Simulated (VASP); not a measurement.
## TlBr: single point with PBE

Crystal: TlBr.

```
Tl Br
1.0
     4.14059    0.00000    0.00000
     0.00000    4.14059    0.00000
     0.00000    0.00000    4.14059
Tl Br
1 1
Cartesian
  0.0000 0.0000 0.0000
  2.0703 2.0703 2.0703
```

This cell differs from its parent crystal: strained.

```json
{
  "Program": "VASP 6.6.1",
  "Task": "single point",
  "Functional": "PBE",
  "Potentials or basis": "VASP PAW PBE potentials, release 64 (Tl_d, Br)",
  "Cutoff": "500 eV",
  "k mesh": "8 × 8 × 8",
  "Occupations": "gaussian, width 0.02 eV",
  "Spin": "no spin polarisation",
  "Dipole correction": "no",
  "Further INCAR settings": "ALGO = Normal; EDIFF = 1e-06; NBANDS = 17"
}
```

| Quantity | Value |
| --- | --- |
| Pressure | -1.1 GPa |
| Band gap on the k mesh | 2.14 eV |

Levels at points of the mesh, in eV from the valence-band top:
```tsv
k point	band 6	band 7	band 8	band 9	band 10	band 11	band 12	band 13	band 14	band 15
(0.00, 0.00, 0.00)	-9.80	-4.40	-0.83	-0.83	-0.83	6.82	6.82	6.82	7.30	7.30
(0.50, 0.00, 0.00)	-9.80	-4.90	-0.44	-0.44	0.00	2.14	5.76	5.76	8.39	10.28
(0.50, 0.50, 0.00)	-9.77	-3.57	-2.17	-2.17	-0.36	4.74	4.74	7.02	7.74	9.97
(0.50, 0.50, 0.50)	-9.77	-2.82	-1.37	-1.37	-1.37	2.57	2.57	2.57	12.16	12.16
```

Wall time 48 s on 1 thread of Intel Xeon 8259CL, on a shared host, peak memory 0.19 GiB.

Caveat: the cell differs from its parent crystal (strained); spin-orbit coupling is left out, which moves the levels of the heavy elements. A k mesh can miss the band edges.
